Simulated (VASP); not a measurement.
Set up this calculation in VASP 6.6.1, as the native input.

* Task: single point
* Functional: RPBE
* Potentials or basis: VASP PAW PBE potentials, release 64 (Cu_sv_GW, O)
* Cutoff: 820 eV
* k mesh: 11 × 11 × 11
* Occupations: fermi-dirac, width 0.05 eV
* Spin: no spin polarisation
* Dipole correction: no
* Further INCAR settings: ALGO = Normal; EDIFF = 1e-06; NBANDS = 20

The structure of CuO lies in POSCAR:

```
CuO
1.0
    0.0000000000      2.1580717154      2.1580717154
    2.1580717154      0.0000000000      2.1580717154
    2.1580717154      2.1580717154      0.0000000000
Cu O
1 1
Direct
    0.0294977200      0.0281008700      0.9080259900
    0.4705022800      0.4718991300      0.5919740100
```

These files were run (other wordings do the same):

INCAR

```
SYSTEM = CuO
  ALGO = Normal
  EDIFF = 1E-6
  ENCUT = 820
  GGA = RP
  GGA_COMPAT = .FALSE.
  ISIF = 2
  ISMEAR = -1
  LASPH = .TRUE.
  LCHARG = .TRUE.
  LELF = .TRUE.
  LREAL = .FALSE.
  LVHAR = .TRUE.
  LWAVE = .FALSE.
  NBANDS = 20
  NELM = 120
  PREC = Accurate
  SIGMA = 0.05
```

KPOINTS

```
k-points
0
G
  11 11 11
  0 0 0
```

Potentials or basis: VASP PAW PBE potentials, release 64 (Cu_sv_GW, O).

Run with:

```console
$ cat potpaw_PBE.64/Cu_sv_GW/POTCAR potpaw_PBE.64/O/POTCAR > POTCAR
$ mpirun -np 1 vasp_std > vasp.out
```

Results of the run:

| Quantity | Value |
| --- | --- |
| Pressure | 11.0 GPa |
| Largest force | 0.643 eV/Å |
| Band gap on the k mesh | zero (an odd number of electrons rules out a gap without spin polarisation) |

Caveat: the cell stands under pressure; the PAW data sets were made with another functional, which shifts forces and pressure a little; an odd number of electrons without spin polarisation forces a metal; a magnetic or distorted state may lie lower; semilocal functionals often make such compounds metallic where correlation or magnetic order opens a gap, which also shifts bond lengths.

Wall time 11 min on 1 thread of Intel(R) Xeon(R) Platinum 8259CL CPU @ 2.50GHz (Skylake/Cascade Lake), on a shared host, peak memory 0.69 GiB.
